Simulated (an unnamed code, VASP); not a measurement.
Two plane-wave programs on TiC

File INCAR:

```
SYSTEM = TiC
  PREC = Accurate
  ENCUT = 520
  EDIFF = 1E-6
  ISMEAR = 0
  SIGMA = 0.15
  LREAL = .FALSE.
  LASPH = .TRUE.
  NELM = 100
  ALGO = Normal
  ISIF = 2
  LWAVE = .FALSE.
  LCHARG = .FALSE.
  GGA = PE
  NBANDS = 24
```

File KPOINTS:

```
Automatic mesh
0
G
  20 20 14
  0 0 0
```

File POSCAR:

```
TiC
1.0
    0.0000000000     -2.1664615256     -2.1664615256
    0.0000000000      2.1664615256     -2.1664615256
    4.3329230512      0.0000000000      0.0000000000
Ti C
2 2
Direct
    0.4307626753      0.5692373247      0.5000000000
    1.0692373247      0.9307626753      0.0000000000
    0.5115015804      0.4884984196      0.0000000000
   -0.0115015804      0.0115015804      0.5000000000
```

Input for the unnamed code:

```yaml
crystal:
  lattice:
    - [0.0, -2.1664615256, -2.1664615256]
    - [0.0, 2.1664615256, -2.1664615256]
    - [4.3329230512, 0.0, 0.0]
  atoms:
    - { symbol: Ti, position: [0.4307626753, 0.5692373247, 0.5] }
    - { symbol: Ti, position: [1.0692373247, 0.9307626753, 0.0] }
    - { symbol: C, position: [0.5115015804, 0.4884984196, 0.0] }
    - { symbol: C, position: [-0.0115015804, 0.0115015804, 0.5] }
basis:
  ecutwfc: 420
kpoints:
  mp_grid: { grid: [20, 20, 14] }
hamiltonian:
  xc: pbe
scf:
  occupations: { method: gaussian, width: 0.15 }
output:
  forces: true
  stress: true
  eigenvalues: true
```

Change from the starting cell: mode 4 (285.4 1/cm) frozen in, largest displacement -0.300 Å.

Alike in both runs: task single point; functional PBE; k mesh 20 × 20 × 14; occupations gaussian, width 0.15 eV; no spin polarisation.

|  | VASP | unnamed code |
| --- | --- | --- |
| version | VASP 6.6.1 | unnamed code |
| potentials or method | VASP PAW PBE potentials, release 64 (Ti_sv, C) | scalar-relativistic, plane waves, PAW |
| plane-wave cutoff (eV) | 520 | 420 |
| valence electrons in the cell | 32 | 32 |

|  | VASP | unnamed code | unnamed code less VASP |
| --- | --- | --- | --- |
| gap on the k mesh at the Fermi level (eV) | none | none | - |
| pressure (GPa) | 13.1 | 13.0 | -0.14 |
| traceless stress, the component that is largest in VASP (GPa) | -16.79 | -16.72 | +0.071 |
| rms of the force components (eV/Å) | 2.111 | 2.104 | -0.0075 |

Atom by atom the forces differ by 0.013 eV/Å (rms over components). A gap of «none» marks a metal or a gap that the smearing closes.

Run times:

- unnamed code: 12 s of wall time on 2 threads of an Intel Xeon Platinum 8488C (Sapphire Rapids), started by `dft run input.yaml --threads 2 --pin off --max-ram 5120MiB --backend cpu --events-out ev --progress --plain --runs-dir out`.

Each run was timed once on a host shared with other jobs, which can slow it. A time includes anything else that the run computed. The unnamed code was a development build. These times show the scale of the cost.
